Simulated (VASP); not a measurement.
A run of VASP 6.6.1 is set up as follows.

The input POSCAR:

```
Sr2TeI
1.0
    4.3141880000      0.0000000000      0.0000000000
   -2.1570940000      3.7362010000      0.0000000000
    0.0000000000     -2.4907970000      8.2784920000
I Sr Te
1 2 1
Direct
    0.0000000000      0.0000000000      0.0000000000
    0.2239700000      0.4479400000      0.6719100000
    0.7760300000      0.5520600000      0.3280900000
    0.5000000000      0.0000000000      0.5000000000
```

INCAR.step1

```
PREC     = Accurate       # precision mode
ENCUT    = 400            # plane-wave cutoff, eV
EDIFF    = 1E-5           # SCF threshold, eV
ISMEAR   = 1              # smearing method
SIGMA    = 0.0709         # smearing width, eV
LREAL    = F              # projectors in reciprocal space
LASPH    = T              # aspherical terms in the spheres
NELM     = 120            # most SCF steps
ALGO     = Normal         # electronic algorithm
ISIF     = 2              # what is computed and relaxed
LWAVE    = T              # write WAVECAR
LCHARG   = F              # write CHGCAR
NBANDS   = 24             # bands
GGA      = PE             # functional
GGA_COMPAT= F
```

INCAR.step2

```
PREC     = Accurate       # precision mode
ENCUT    = 400            # plane-wave cutoff, eV
EDIFF    = 1E-6           # SCF threshold, eV
ISMEAR   = 1              # smearing method
SIGMA    = 0.0709         # smearing width, eV
LREAL    = F              # projectors in reciprocal space
LASPH    = T              # aspherical terms in the spheres
NELM     = 120            # most SCF steps
ALGO     = Normal         # electronic algorithm
ISIF     = 2              # what is computed and relaxed
LWAVE    = F              # write WAVECAR
LCHARG   = F              # write CHGCAR
GGA      = PE             # functional
LHFCALC  = T              # exact exchange
AEXX     = 0.25           # exact-exchange fraction
PRECFOCK = Normal       
NBANDS   = 24             # bands
ISTART   = 1            
GGA_COMPAT= F
```

KPOINTS

```
regular mesh
0
Gamma
  3 3 3
```

Potentials or basis: VASP PAW PBE potentials, release 64 (I, Sr_sv, Te).

Command:

```console
$ cat potpaw_PBE.64/I/POTCAR potpaw_PBE.64/Sr_sv/POTCAR potpaw_PBE.64/Te/POTCAR > POTCAR
$ cp INCAR.step1 INCAR
$ mpirun -np 1 vasp_std > vasp.out
$ cp INCAR.step2 INCAR
$ mpirun -np 1 vasp_std > vasp.out
```

Question: Estimate the largest force.

Answer: 3.881 eV/Å.

Question: Estimate the band gap on the k mesh.

Answer: Zero (an odd number of electrons rules out a gap without spin polarisation).

Forces on the atoms (eV/Å):
```
I    0.000  0.000  0.000
Sr   0.000  0.000  3.881
Sr   0.000  0.000 -3.881
Te   0.000  0.000  0.000
```

Caveat: the k points lie up to 0.57 Å⁻¹ apart, too coarse for converged energies and pressures of a metal; the PAW data sets were made with another functional, which shifts forces and pressure a little; spin-orbit coupling is left out, which moves the levels of the heavy elements; an odd number of electrons without spin polarisation forces a metal; a magnetic or distorted state may lie lower.

The PBE0 single point behind this (4 atoms in its input) needed 12 min (wall time) on one MPI rank of Intel Xeon Platinum 8259CL (Skylake/Cascade Lake). The host was shared with other jobs.
